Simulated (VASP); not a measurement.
# MgO (Fm-3m) in VASP: relaxation of cell and atoms with PBE

Aim: the relaxation of cell and atoms of MgO with PBE.

Everything below comes from runs of VASP 6.6.1. Logs are shortened: lines on timing, memory, paths and dates and some standing lists are left out, and cuts for length are marked.

**1. The cell of the first run**

It takes space group Fm-3m (No. 225, cubic). Conventional cell: a = 4.217 Å, b = 4.217 Å, c = 4.217 Å, α = 90.00°, β = 90.00°, γ = 90.00°. Mg (site symmetry m-3m) has 6 O at 2.11 Å within 2.8 Å. Within 2.8 Å of O (site symmetry m-3m) lie 6 Mg at 2.11 Å.

**2. Relaxation of cell and atoms, PBE, target pressure 22.6 GPa, at which the enthalpy is minimised**

Input file INCAR:

```
SYSTEM = MgO
PREC = Accurate
ENCUT = 600
EDIFF = 1E-7
ISMEAR = 0
SIGMA = 0.02
LREAL = .FALSE.
LASPH = .TRUE.
NELM = 120
ALGO = Normal
ISIF = 3
LWAVE = .FALSE.
LCHARG = .FALSE.
GGA = PE
IBRION = 2
NSW = 100
EDIFFG = -0.002
PSTRESS = 226.0
GGA_COMPAT = .FALSE.
NELMIN = 4
```

Input file KPOINTS:

```
regular mesh
0
G
  10 10 10
  0 0 0
```

Input file POSCAR:

```
MgO
1.0
    0.0000000000      2.1085000000      2.1085000000
    2.1085000000      0.0000000000      2.1085000000
    2.1085000000      2.1085000000      0.0000000000
Mg O
1 1
Direct
    0.0000000000      0.0000000000      0.0000000000
    0.5000000000      0.5000000000      0.5000000000
```

Potentials or basis: VASP PAW PBE potentials, release 64 (Mg, O).

Launch:

```
$ cat potpaw_PBE.64/Mg/POTCAR potpaw_PBE.64/O/POTCAR > POTCAR
$ mpirun -np 1 vasp_std > vasp.out
```

OUTCAR:

```text
SYSTEM = MgO
   PREC = Accurate
   ENCUT = 600
   EDIFF = 1E-7
   ISMEAR = 0
   LREAL = .FALSE.
   LASPH = .TRUE.
   NELM = 120
   ISIF = 3
   GGA = PE
   IBRION = 2
   NSW = 100
   EDIFFG = -0.002
   PSTRESS = 226.0
   NELMIN = 4

 ion  position               nearest neighbor table
   1  0.000  0.000  0.000-   2 2.11   2 2.11   2 2.11   2 2.11   2 2.11   2 2.11
   2  0.500  0.500  0.500-   1 2.11   1 2.11   1 2.11   1 2.11   1 2.11   1 2.11

  LATTYP: Found a face centered cubic cell.
 ALAT       =     4.2170000000

  Lattice vectors:

 A1 = (   0.0000000000,   2.1085000000,   2.1085000000)
 A2 = (   2.1085000000,   0.0000000000,   2.1085000000)
 A3 = (   2.1085000000,   2.1085000000,   0.0000000000)

Analysis of symmetry for initial positions (statically):
=====================================================================
 Subroutine PRICEL returns:
 Original cell was already a primitive cell.

 Routine SETGRP: Setting up the symmetry group for a
 face centered cubic supercell.

 Subroutine GETGRP returns: Found 48 space group operations
 (whereof 48 operations were pure point group operations)
 out of a pool of 48 trial point group operations.

The static configuration has the point symmetry O_h .

Analysis of symmetry for dynamics (positions and initial velocities):
=====================================================================
 Subroutine PRICEL returns:
 Original cell was already a primitive cell.

 Routine SETGRP: Setting up the symmetry group for a
 face centered cubic supercell.

 Subroutine GETGRP returns: Found 48 space group operations
 (whereof 48 operations were pure point group operations)
 out of a pool of 48 trial point group operations.

The dynamic configuration has the point symmetry O_h .

 Subroutine INISYM returns: Found 48 space group operations
 (whereof 48 operations are pure point group operations),
 and found     1 'primitive' translations

----------------------------------------------------------------------------------------

                                     Primitive cell

  volume of cell :      18.7478

  direct lattice vectors                    reciprocal lattice vectors
     0.000000000  2.108500000  2.108500000    -0.237135404  0.237135404  0.237135404
     2.108500000  0.000000000  2.108500000     0.237135404 -0.237135404  0.237135404
     2.108500000  2.108500000  0.000000000     0.237135404  0.237135404 -0.237135404

  length of vectors
     2.981869296  2.981869296  2.981869296     0.410730569  0.410730569  0.410730569
[... 95 lines left out ...]
   EFERMI =   0.00;   METHOD = LEGACY
   ISMEAR =     0;   SIGMA  =   0.02  broadening in eV -4-tet -1-fermi 0-gaus
   EFERMI_NEDOS =   21; number of points for ismear=-14 and -15
   IALGO  =     38    algorithm
   IMIX   =      4    mixing-type and parameters
     AMIX     =   0.40;   BMIX     =  1.00
     AMIX_MAG =   1.60;   BMIX_MAG =  1.00
  volume/ion in A,a.u.               =       9.37        63.26
  Fermi-wavevector in a.u.,A,eV,Ry     =   1.232503  2.329092 20.668107  1.519063
  Thomas-Fermi vector in A             =   2.367270
   LORBIT       =      0    0 simple, 1 ext, 2 COOP (PROOUT), +10 PAW based schemes
   GGA     = PE    functional components
   LHFCALC =     F    Hartree Fock is set to
   AEXX    =    0.0000 exact exchange contribution
   IVDW    =     0    specifies the selected vdW correction
   LEPSILON=     F    determine dielectric tensor
   LRPA    =     F    only Hartree local field effects (RPA)
 conjugate gradient relaxation of ions
 non-spin polarized calculation
 Gauss-broadening in eV      SIGMA  =   0.02
  energy-cutoff  :      600.00
  volume of cell :       18.75
 maximum number of plane-waves:       636
   NGX = 11   NGY = 11   NGZ = 11

--------------------------------------- Ionic step        1  -------------------------------------------

 number of electron       8.0000005 magnetization

 Free energy of the ion-electron system (eV)
  ---------------------------------------------------
  ext. energy  EPLUGINS =         0.00000000
  ---------------------------------------------------
  free energy    TOTEN  =       -11.91055177 eV

  energy without entropy =      -11.91055177  energy(sigma->0) =      -11.91055177

------------------------ aborting loop because EDIFF is reached ----------------------------------------

  FORCE on cell =-STRESS in cart. coord.  units (eV):
  Direction    XX          YY          ZZ          XY          YZ          ZX
  --------------------------------------------------------------------------------------
  -------------------------------------------------------------------------------------
  Total        0.3649997      0.3649997      0.3649997      0.0000000      0.0000000      0.0000000
  in kB       31.1926465     31.1926465     31.1926465      0.0000000      0.0000000      0.0000000
  external PRESSURE =    -194.8073535 kB  Pullay stress =     226.0000000 kB
[... 177 lines left out ...]
--------------------------------------- Ionic step        6  -------------------------------------------

 number of electron       7.9999997 magnetization

 Free energy of the ion-electron system (eV)
  ---------------------------------------------------
  ext. energy  EPLUGINS =         0.00000000
  ---------------------------------------------------
  free energy    TOTEN  =       -11.77986083 eV

  energy without entropy =      -11.77986083  energy(sigma->0) =      -11.77986083

 E-fermi :   4.0198     XC(G=0): -11.5296

 val. band max:        3.9224226074   @ k =   0.0000   0.0000   0.0000
 cond. band min:       9.6162150899   @ k =   0.0000   0.0000   0.0000
 fundamental gap:      5.6937924825
 Fermi energy:         4.0198294691

 k-point     1 :       0.0000    0.0000    0.0000
  band No.  band energies     occupation
      1     -13.8466      2.00000
      2       3.9224      2.00000
      3       3.9224      2.00000
      4       3.9224      2.00000
      5       9.6162      0.00000
      6      20.2524      0.00000
      7      20.2524      0.00000
      8      20.2524      0.00000
[... 243 lines left out ...]
 k-point    24 :       0.4000    0.3000    0.0000
  band No.  band energies     occupation
      1     -12.3843      2.00000
      2       0.0316      2.00000
      3       2.4788      2.00000
      4       2.7222      2.00000
      5      14.1266      0.00000
      6      14.7312      0.00000
      7      18.5588      0.00000
      8      23.3664      0.00000

 [... further k-points ...]

------------------------ aborting loop because EDIFF is reached ----------------------------------------

  FORCE on cell =-STRESS in cart. coord.  units (eV):
  Direction    XX          YY          ZZ          XY          YZ          ZX
  --------------------------------------------------------------------------------------
  -------------------------------------------------------------------------------------
  Total        2.4000332      2.4000332      2.4000332     -0.0000000     -0.0000000     -0.0000000
  in kB      225.9949048    225.9949048    225.9949048     -0.0000000     -0.0000000     -0.0000000
  external PRESSURE =      -0.0050952 kB  Pullay stress =     226.0000000 kB
[... 21 lines left out ...]
  energy  without entropy=      -11.7798608252  energy(sigma->0) =      -11.77986083

  enthalpy is  TOTEN    =        -9.3797735631 eV   P V=        2.4000872621

 reached required accuracy - stopping structural energy minimisation
```

OSZICAR:

```text
N       E                     dE             d eps       ncg     rms          rms(c)
DAV:   1     0.193770657581E+02    0.19377E+02   -0.52263E+03   840   0.101E+03
DAV:   2    -0.129691562238E+02   -0.32346E+02   -0.31181E+02   936   0.158E+02
DAV:   3    -0.134675890847E+02   -0.49843E+00   -0.49843E+00   976   0.221E+01
DAV:   4    -0.134682878114E+02   -0.69873E-03   -0.69873E-03   984   0.771E-01
[... 42 lines left out ...]
       N       E                     dE             d eps       ncg     rms          rms(c)
DAV:   1    -0.117798964520E+02    0.19816E-02   -0.80626E-04   752   0.297E-01    0.451E-02
DAV:   2    -0.117798613466E+02    0.35105E-04   -0.22875E-04   752   0.116E-01    0.485E-03
DAV:   3    -0.117798608776E+02    0.46897E-06   -0.14460E-06   848   0.163E-02    0.270E-03
DAV:   4    -0.117798608252E+02    0.52445E-07   -0.17034E-07   640   0.469E-03
   6 F= -.93797736E+01 E0= -.93797736E+01  d E =-.167297E-04
```

CONTCAR:

```text
MgO
   1.00000000000000
    -0.0000000000000000    2.0414232649409843    2.0414232649409843
     2.0414232649409843    0.0000000000000000    2.0414232649409843
     2.0414232649409843    2.0414232649409843    0.0000000000000000
  Mg              O
     1     1
Direct
     0.0000000000000000    0.0000000000000000    0.0000000000000000
     0.5000000000000000    0.5000000000000000    0.5000000000000000

  0.00000000E+00  0.00000000E+00  0.00000000E+00
  0.00000000E+00  0.00000000E+00  0.00000000E+00
```

It took 45 s on 1 thread of Intel Xeon 8481C, shared host; peak memory 0.15 GiB.

What came out:

```
Free energy                                                : -11.7799 eV
Relaxed volume                                             : 8.51 Å³/atom
Relaxed cell                                               : a = 2.887 Å, b = 2.887 Å, c = 2.887 Å, α = 60.00°, β = 60.00°, γ = 60.00°
Space group after relaxing (to 0.1 Å)                      : Fm-3m (No. 225)
Energy change on relaxing (the run minimises the enthalpy) : +65.3 meV/atom
Ionic steps                                                : 6
Pressure after relaxing                                    : 22.6 GPa
Band gap on the k mesh                                     : 5.69 eV
```

The path:
| step | energy change (eV) | largest force (eV/Å) | pressure (GPa) | volume (Å³) |
| --- | --- | --- | --- | --- |
| 1 | 0.0000 | 0.0000 | 3.12 | 18.75 |
| 2 | 0.3697 | 0.0000 | 42.77 | 15.82 |
| 3 | 0.1287 | 0.0000 | 22.41 | 17.03 |
| 4 | 0.1334 | 0.0000 | 22.88 | 17.00 |
| 5 | 0.1287 | 0.0000 | 22.40 | 17.03 |
| 6 | 0.1307 | 0.0000 | 22.60 | 17.01 |

Final structure:
```yaml
crystal:
  lattice:
    - [0.00000, 2.04142, 2.04142]
    - [2.04142, 0.00000, 2.04142]
    - [2.04142, 2.04142, 0.00000]
  atoms:
    - { symbol: Mg, position: [0.00000, 0.00000, 0.00000] }
    - { symbol: O, position: [0.50000, 0.50000, 0.50000] }
```

Levels at points of the mesh, in eV from the valence-band top:
```
           k point  band 2  band 3  band 4  band 5  band 6  band 7
(0.00, 0.00, 0.00)    0.00    0.00    0.00    5.69   16.33   16.33
(0.50, 0.00, 0.00)   -5.04   -0.77   -0.77    8.51   13.69   17.30
(0.50, 0.50, 0.00)   -4.48   -1.48   -1.48    9.22   11.03   14.13
```

Caveat: the cell is relaxed towards a set pressure, so the run minimises the enthalpy, not the energy.
